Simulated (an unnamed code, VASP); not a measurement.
One calculation of MgO2, two programs

Contents of INCAR:

```
PREC = Accurate
ENCUT = 600
EDIFF = 1E-6
ISMEAR = 0
SIGMA = 0.05
LREAL = False
LASPH = True
NELM = 120
ALGO = Normal
ISIF = 2
LWAVE = False
LCHARG = False
GGA = PS
NBANDS = 31
GGA_COMPAT = False
```

File KPOINTS:

```
Automatic mesh
0
Gamma
  10 10 3
```

Contents of POSCAR:

```
MgO2
1.0
   -1.5839843869     -2.7435414365      0.0000000000
    1.5839843869     -2.7435414365      0.0000000000
    0.0000000000     -1.2193517496     10.3706364890
Mg O
3 6
Direct
    0.8148222222      0.8148222222      0.8333000000
    0.2963037037      0.2963037037      0.1666333333
    0.5555629630      0.5555629630      0.4999666667
    0.9416702139      0.9416702139      0.2624840376
    0.2009294731      0.2009294731      0.5958173709
    0.4601887324      0.4601887324      0.9291507043
    0.9101964528      0.9101964528      0.4041159624
    0.1694557121      0.1694557121      0.7374492957
    0.6509371935      0.6509371935      0.0707826291
```

Input for the unnamed code:

```yaml
crystal:
  lattice:
    - [-1.5839843869, -2.7435414365, 0.0]
    - [1.5839843869, -2.7435414365, 0.0]
    - [0.0, -1.2193517496, 10.370636489]
  atoms:
    - { symbol: Mg, position: [0.8148222222, 0.8148222222, 0.8333] }
    - { symbol: Mg, position: [0.2963037037, 0.2963037037, 0.1666333333] }
    - { symbol: Mg, position: [0.555562963, 0.555562963, 0.4999666667] }
    - { symbol: O, position: [0.9416702139, 0.9416702139, 0.2624840376] }
    - { symbol: O, position: [0.2009294731, 0.2009294731, 0.5958173709] }
    - { symbol: O, position: [0.4601887324, 0.4601887324, 0.9291507043] }
    - { symbol: O, position: [0.9101964528, 0.9101964528, 0.4041159624] }
    - { symbol: O, position: [0.1694557121, 0.1694557121, 0.7374492957] }
    - { symbol: O, position: [0.6509371935, 0.6509371935, 0.0707826291] }
basis:
  ecutwfc: 520.0
kpoints:
  mp_grid: { grid: [10, 10, 3] }
hamiltonian:
  xc: pbesol
  pseudopotentials: { kind: paw, paw: { folder: soft_1 } }
scf:
  occupations: { method: gaussian, width: 0.05 }
output:
  forces: true
  stress: true
  eigenvalues: true
```

Alike in both runs: task single point; functional PBEsol; k mesh 10 × 10 × 3; occupations gaussian, width 0.05 eV; no spin polarisation.

|  | VASP | unnamed code |
| --- | --- | --- |
| version | VASP 6.6.1 | unnamed code |
| potentials or method | VASP PAW PBE potentials, release 64 (Mg, O) | scalar-relativistic, plane waves, PAW |
| plane-wave cutoff (eV) | 600 | 520 |
| valence electrons in the cell | 42 | 66 |

```csv
,VASP,unnamed code,unnamed code less VASP
gap on the k mesh at the Fermi level (eV),0.53,0.53,+0.003
least direct gap on the mesh (eV),0.64,0.63,-0.003
pressure (GPa),-2.3,-1.9,+0.41
"traceless stress, the component that is largest in VASP (GPa)",9.49,9.49,+0.004
rms of the force components (eV/Å),0.766,0.772,+0.0064
```

VASP's potentials were made for PBE, not for PBEsol, and the unnamed code warns of the same on its side. Atom by atom the forces differ by 0.091 eV/Å (rms over components). VASP's potentials hold 42 valence electrons a cell and the unnamed code's 66, so a difference there can come from the potentials and not from the codes.

How long it took:

|  | unnamed code | VASP |
| --- | --- | --- |
| wall time | 26 s | not given |
| run on | 2 threads | 1 core |
| processor | Arm Neoverse N1 | virtual AMD Turin |
| launch command | `dft run input.yaml --threads 2 --pin off --max-ram 4096MiB --backend cpu --events-out ev --progress --plain --runs-dir out` | `mpirun -np 1 vasp_std > vasp.out` |

Each time is that of a single run on a host shared with other jobs, which can slow it. A time includes anything else that the run computed. The unnamed code was a development build. These times show the scale of the cost.
